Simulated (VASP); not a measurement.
# ZnBF5 (P1) in VASP: single point with PBEsol

Aim: the single point of ZnBF5 with PBEsol.

Everything below comes from runs of VASP 6.6.1. Logs are shortened: lines on timing, memory, paths and dates and some standing lists are left out, and cuts for length are marked.

## 1. The cell of the first run

The typed cell holds 7 atoms: a = 4.900 Å, b = 4.902 Å, c = 4.902 Å, α = 134.12°, β = 98.75°, γ = 98.73°.

## 2. Single point, PBEsol

Input file INCAR:

```
PREC = Accurate ; ENCUT = 520
EDIFF = 1E-6 ; ISMEAR = -1
SIGMA = 0.05 ; LREAL = F
LASPH = T ; NELM = 60
ALGO = Normal ; ISIF = 2
LWAVE = F ; LCHARG = F
GGA = PS ; NBANDS = 34
```

Input file KPOINTS:

```
Automatic mesh
0
Gamma
  6 6 6
```

Input file POSCAR:

```
ZnBF5
1.0
   -1.9080815498      3.1906657077      3.1924933555
    1.9116625907     -3.1917737192      3.1911753569
    1.9096653659      3.1916996431     -3.1932532549
Zn B F
1 1 5
Direct
    0.4911837556      0.5370463366      0.0273639465
   -0.0087995782     -0.2129162831     -0.2226219911
    0.7638276439      0.5201999263      0.3940701057
    0.2186134049      0.6310976391      0.7378060651
    0.1075915584      0.1703868890     -0.0666271358
    0.8747722713      0.8265769146      0.0441974655
    0.4911503437      0.0370494725      0.5273421913
```

Potentials or basis: VASP PAW PBE potentials, release 64 (Zn, B, F).

Run with:

```
cat potpaw_PBE.64/Zn/POTCAR potpaw_PBE.64/B/POTCAR potpaw_PBE.64/F/POTCAR > POTCAR
mpirun -np 1 vasp_std > vasp.out
```

OUTCAR:

```text
PREC = Accurate
   ENCUT = 520
   EDIFF = 1E-6
   ISMEAR = -1
   LREAL = F
   LASPH = T
   NELM = 60
   ISIF = 2
   GGA = PS

 ion  position               nearest neighbor table
   1  0.491  0.537  0.027-   7 1.91   7 1.91   4 2.13   3 2.13   5 2.13   6 2.13
   2  0.991  0.787  0.777-   5 1.41   6 1.41   4 1.41   3 1.41
   3  0.764  0.520  0.394-   2 1.41   1 2.13
   4  0.219  0.631  0.738-   2 1.41   1 2.13
   5  0.108  0.170  0.933-   2 1.41   1 2.13
   6  0.875  0.827  0.044-   2 1.41   1 2.13
   7  0.491  0.037  0.527-   1 1.91   1 1.91

  LATTYP: Found a triclinic cell.
 ALAT       =     4.9015786736
 B/A-ratio  =     1.3023701624
 C/A-ratio  =     0.7796117897
 COS(alpha) =     0.0000172091
 COS(beta)  =     0.3896681178
 COS(gamma) =     0.6513822174

  Lattice vectors:

 A1 = (  -1.9116625907,   3.1917737192,  -3.1911753569)
 A2 = (  -0.0035810409,   0.0011080115,  -6.3836687124)
 A3 = (  -3.8213279566,   0.0000740761,   0.0020778980)

Analysis of symmetry for initial positions (statically):
=====================================================================
 Subroutine PRICEL returns:
 Original cell was already a primitive cell.

 Routine SETGRP: Setting up the symmetry group for a
 triclinic supercell.

 Subroutine GETGRP returns: Found  1 space group operations
 (whereof  1 operations were pure point group operations)
 out of a pool of  2 trial point group operations.

The static configuration has the point symmetry C_1 .

Analysis of symmetry for dynamics (positions and initial velocities):
=====================================================================
 Subroutine PRICEL returns:
 Original cell was already a primitive cell.

 Routine SETGRP: Setting up the symmetry group for a
 triclinic supercell.

 Subroutine GETGRP returns: Found  1 space group operations
 (whereof  1 operations were pure point group operations)
 out of a pool of  2 trial point group operations.

The dynamic configuration has the point symmetry C_1 .

 Subroutine INISYM returns: Found  1 space group operations
 (whereof  1 operations are pure point group operations),
 and found     1 'primitive' translations

----------------------------------------------------------------------------------------

                                     Primitive cell

  volume of cell :      77.8460

  direct lattice vectors                    reciprocal lattice vectors
    -1.908081550  3.190665708  3.192493355     0.000088233  0.156700355  0.156676882
     1.911662591 -3.191773719  3.191175357     0.261774233 -0.000046327  0.156502878
     1.909665366  3.191699643 -3.193253255     0.261692104  0.156616769 -0.000119617

  length of vectors
     4.900320059  4.901578674  4.902105137     0.221591188  0.304990003  0.304978005

  position of ions in fractional coordinates (direct lattice)
     0.491183756  0.537046337  0.027363947
     0.991200422  0.787083717  0.777378009
     0.763827644  0.520199926  0.394070106
     0.218613405  0.631097639  0.737806065
     0.107591558  0.170386889  0.933372864
     0.874772271  0.826576915  0.044197465
     0.491150344  0.037049473  0.527342191

  ion indices of the primitive-cell ions
   primitive index   ion index
                 1           1
                 2           2
                 3           3
                 4           4
                 5           5
                 6           6
                 7           7

----------------------------------------------------------------------------------------

 KPOINTS: Automatic mesh

Automatic generation of k-mesh.
 Grid dimensions read from file:
 generate k-points for:    6    6    6

 Generating k-lattice:

  Cartesian coordinates                     Fractional coordinates (reciprocal lattice)
     0.000014705  0.026116726  0.026112814     0.166666667 -0.000000000  0.000000000
     0.043629039 -0.000007721  0.026083813     0.000000000  0.166666667 -0.000000000
     0.043615351  0.026102795 -0.000019936     0.000000000  0.000000000  0.166666667

  Length of vectors
     0.036931865  0.050831667  0.050829668

  Shift w.r.t. Gamma in fractional coordinates (k-lattice)
     0.000000000  0.000000000  0.000000000

 Subroutine IBZKPT returns following result:
 ===========================================

 Found    112 irreducible k-points:

 Following reciprocal coordinates:
            Coordinates               Weight
  0.000000  0.000000  0.000000      1.000000
  0.166667  0.000000 -0.000000      2.000000
  0.333333  0.000000 -0.000000      2.000000
  0.500000  0.000000 -0.000000      1.000000
 -0.000000  0.166667 -0.000000      2.000000
  0.166667  0.166667 -0.000000      2.000000
[... 16 lines left out ...]
  0.333333  0.000000  0.166667      2.000000
  0.500000  0.000000  0.166667      2.000000
 [... further k-points ...]
   k-points           NKPTS =    112   k-points in BZ     NKDIM =    112   number of bands    NBANDS=     34
   number of dos      NEDOS =    301   number of ions     NIONS =      7
   total plane-waves  NPLWV =  46656
   dimension x,y,z NGX =    36 NGY =   36 NGZ =   36
   dimension x,y,z NGXF=    72 NGYF=   72 NGZF=   72
   ions per type =               1   1   5
   NGX,Y,Z   is equivalent  to a cutoff of  12.21, 12.21, 12.21 a.u.
   NGXF,Y,Z  is equivalent  to a cutoff of  24.43, 24.42, 24.42 a.u.
 SYSTEM =  unknown system
   PREC   = accura    normal or accurate (medium, high low for compatibility)
   ISTART =      0    job   : 0-new  1-cont  2-samecut
   ICHARG =      2    charge: 1-file 2-atom 10-const
   ISPIN  =      1    spin polarized calculation?
   LNONCOLLINEAR =      F non collinear calculations
   LSORBIT =      F    spin-orbit coupling
   LASPH  =      T    aspherical Exc in radial PAW
   ENCUT  =  520.0 eV  38.22 Ry    6.18 a.u.   9.11  9.11  9.11*2*pi/ulx,y,z
   NELM   =     60;   NELMIN=  2; NELMDL= -5     # of ELM steps
   EDIFF  = 0.1E-05   stopping-criterion for ELM
   LREAL  =      F    real-space projection
   EDIFFG = 0.1E-04   stopping-criterion for IOM
   NSW    =      0    number of steps for IOM
   IBRION =     -1    ionic relax: 0-MD 1-quasi-New 2-CG
   NFREE  =      0    steps in history (QN), initial steepest desc. (CG)
   ISIF   =      2    stress and relaxation
   ISYM   =      2    0-nonsym 1-usesym 2-fastsym
   POTIM  = 0.5000    time-step for ionic-motion
   TEBEG  =    0.0;   TEEND  =   0.0 temperature during run
   PSTRESS=    0.0 pullay stress
   NELECT =      50.0000    total number of electrons
   NUPDOWN=      -1.0000    fix difference up-down
   EMIN   =  10.00;   EMAX   =-10.00  energy-range for DOS
   EFERMI =   0.00;   METHOD = LEGACY
   ISMEAR =    -1;   SIGMA  =   0.05  broadening in eV -4-tet -1-fermi 0-gaus
   EFERMI_NEDOS =   21; number of points for ismear=-14 and -15
   IALGO  =     38    algorithm
   IMIX   =      4    mixing-type and parameters
     AMIX     =   0.40;   BMIX     =  1.00
     AMIX_MAG =   1.60;   BMIX_MAG =  1.00
  volume/ion in A,a.u.               =      11.12        75.05
  Fermi-wavevector in a.u.,A,eV,Ry     =   1.412492  2.669223 27.145444  1.995134
  Thomas-Fermi vector in A             =   2.534235
   LORBIT       =      0    0 simple, 1 ext, 2 COOP (PROOUT), +10 PAW based schemes
   GGA     = PS    functional components
   LHFCALC =     F    Hartree Fock is set to
   AEXX    =    0.0000 exact exchange contribution
   IVDW    =     0    specifies the selected vdW correction
   LEPSILON=     F    determine dielectric tensor
   LRPA    =     F    only Hartree local field effects (RPA)
 non-spin polarized calculation
  energy-cutoff  :      520.00
  volume of cell :       77.85
 maximum number of plane-waves:      2118
   NGX = 19   NGY = 19   NGZ = 19

 number of electron      50.0000008 magnetization

 Free energy of the ion-electron system (eV)
  ---------------------------------------------------
  ext. energy  EPLUGINS =         0.00000000
  ---------------------------------------------------
  free energy    TOTEN  =       -36.49303771 eV

  energy without entropy =      -36.49303771  energy(sigma->0) =      -36.49303771

 E-fermi :  -0.6916     XC(G=0):  -9.8376

 val. band max:       -1.8202924590   @ k =   0.1667   0.1667   0.3333
 cond. band min:       3.2159626390   @ k =   0.0000   0.0000   0.0000
 fundamental gap:      5.0362550980
 Fermi energy:        -0.6916254793

 k-point     1 :       0.0000    0.0000    0.0000
  band No.  band energies     occupation
      1     -25.3860      2.00000
      2     -23.7984      2.00000
      3     -23.7979      2.00000
      4     -23.6362      2.00000
      5     -22.1588      2.00000
      6      -9.5381      2.00000
[... 26 lines left out ...]
     33      12.8542      0.00000
     34      14.1953      0.00000

 k-point     2 :       0.1667    0.0000   -0.0000
  band No.  band energies     occupation
      1     -25.3674      2.00000
      2     -23.8274      2.00000
      3     -23.7934      2.00000
      4     -23.6407      2.00000
      5     -22.1563      2.00000
      6      -9.4515      2.00000
[... 26 lines left out ...]
     33      13.2467      0.00000
     34      14.1319      0.00000

 k-point     3 :       0.3333    0.0000   -0.0000
  band No.  band energies     occupation
      1     -25.3281      2.00000
      2     -23.8871      2.00000
      3     -23.7823      2.00000
      4     -23.6513      2.00000
      5     -22.1515      2.00000
      6      -9.2546      2.00000
[... 26 lines left out ...]
     33      13.8329      0.00000
     34      14.0414      0.00000

 k-point     4 :       0.5000    0.0000   -0.0000
  band No.  band energies     occupation
      1     -25.3069      2.00000
      2     -23.9177      2.00000
      3     -23.7758      2.00000
      4     -23.6571      2.00000
      5     -22.1488      2.00000
      6      -9.1380      2.00000
[... 26 lines left out ...]
     33      13.7077      0.00000
     34      13.9737      0.00000

 k-point     5 :      -0.0000    0.1667   -0.0000
  band No.  band energies     occupation
      1     -25.3296      2.00000
      2     -23.8060      2.00000
      3     -23.8005      2.00000
      4     -23.6890      2.00000
      5     -22.1252      2.00000
      6      -9.4923      2.00000
[... 621 lines left out ...]
 k-point    22 :       0.1667    0.0000    0.1667
  band No.  band energies     occupation
      1     -25.3001      2.00000
      2     -23.8502      2.00000
      3     -23.7926      2.00000
      4     -23.6961      2.00000
      5     -22.1231      2.00000
      6      -9.3469      2.00000
[... 26 lines left out ...]
     33      13.1649      0.00000
     34      13.3603      0.00000

 k-point    23 :       0.3333    0.0000    0.1667
  band No.  band energies     occupation
      1     -25.2691      2.00000
      2     -23.8964      2.00000
      3     -23.7807      2.00000
      4     -23.7068      2.00000
      5     -22.1210      2.00000
      6      -9.1738      2.00000
[... 26 lines left out ...]
     33      13.2339      0.00000
     34      13.9070      0.00000

 k-point    24 :       0.5000    0.0000    0.1667
  band No.  band energies     occupation
      1     -25.2691      2.00000
      2     -23.8965      2.00000
      3     -23.7808      2.00000
      4     -23.7065      2.00000
      5     -22.1210      2.00000
      6      -9.1709      2.00000
[... 26 lines left out ...]
     33      13.2287      0.00000
     34      13.5403      0.00000

 [... further k-points ...]

------------------------ aborting loop because EDIFF is reached ----------------------------------------

  FORCE on cell =-STRESS in cart. coord.  units (eV):
  Direction    XX          YY          ZZ          XY          YZ          ZX
  --------------------------------------------------------------------------------------
  -------------------------------------------------------------------------------------
  Total        0.4768143      0.2231119      0.2158804     -0.0027857      0.0018018     -0.0002439
  in kB        9.8134875      4.5919480      4.4431139     -0.0573339      0.0370840     -0.0050189
  external PRESSURE =       6.2828498 kB  Pullay stress =       0.0000000 kB

 VOLUME and BASIS-vectors are now :
 -----------------------------------------------------------------------------
  energy-cutoff  :      520.00
  volume of cell :       77.85
      direct lattice vectors                 reciprocal lattice vectors
    -1.908081550  3.190665708  3.192493355     0.000088233  0.156700355  0.156676882
     1.911662591 -3.191773719  3.191175357     0.261774233 -0.000046327  0.156502878
     1.909665366  3.191699643 -3.193253255     0.261692104  0.156616769 -0.000119617

 POSITION                                       TOTAL-FORCE (eV/Angst)
 -----------------------------------------------------------------------------------
      0.14169     -0.05959      3.19453        -0.000181     -0.001316      0.000467
      1.09788      3.13155      3.19376        -0.000138     -0.000381     -0.000408
      0.28954      2.03451      2.84020        -0.096579     -0.132360     -0.044776
      2.19828      1.03806      0.35586        -0.096947      0.133725      0.044397
      1.90286      2.77850     -2.09328         0.097232     -0.043765      0.133618
     -0.00460      0.29392      5.28932         0.097002      0.044726     -0.133431
      0.14072      3.13196      0.00229        -0.000389     -0.000628      0.000133
 -----------------------------------------------------------------------------------
    total drift:                                0.001094      0.000536     -0.000418

  FREE ENERGIE OF THE ION-ELECTRON SYSTEM (eV)
  ---------------------------------------------------
  free  energy   TOTEN  =       -36.4930377063 eV

  energy  without entropy=      -36.4930377063  energy(sigma->0) =      -36.49303771
```

It took 5.9 min on 1 thread of Intel Xeon 8259CL, shared host; peak memory 0.38 GiB.

Results:

- Free energy: -36.4930 eV
- Pressure: 0.6 GPa
- Largest force: 0.171 eV/Å
- Band gap on the k mesh: 5.04 eV (least direct gap 6.08 eV)

Forces in eV/Å, atoms in the order of the input:
```
Zn   0.000 -0.001  0.000
B    0.000  0.000  0.000
F   -0.097 -0.132 -0.045
F   -0.097  0.134  0.044
F    0.097 -0.044  0.134
F    0.097  0.045 -0.133
F    0.000 -0.001  0.000
```

Stress tensor (GPa, compression positive):
```
 0.98 -0.01  0.00
-0.01  0.46  0.00
 0.00  0.00  0.44
```

Levels at points of the mesh, in eV from the valence-band top:
```
           k point  band 23  band 24  band 25  band 26  band 27  band 28
(0.00, 0.00, 0.00)    -1.46    -1.05    -1.05     5.04    11.49    11.61
(0.50, 0.00, 0.00)    -1.33    -1.24    -1.12     6.29     9.21    11.68
(0.00, 0.50, 0.00)    -0.58    -0.56    -0.09     8.39    10.15    10.98
(0.50, 0.50, 0.00)    -0.58    -0.56    -0.09     8.39    10.15    10.98
(0.00, 0.00, 0.50)    -0.58    -0.56    -0.09     8.39    10.15    10.98
(0.50, 0.00, 0.50)    -0.58    -0.56    -0.09     8.39    10.15    10.98
(0.00, 0.50, 0.50)    -1.33    -1.24    -1.12     6.29     9.21    11.68
(0.50, 0.50, 0.50)    -1.19    -1.03    -1.03     6.11    10.67    10.68
```

Caveat: the PAW data sets were made with another functional, which shifts forces and pressure a little. A k mesh can miss the band edges.
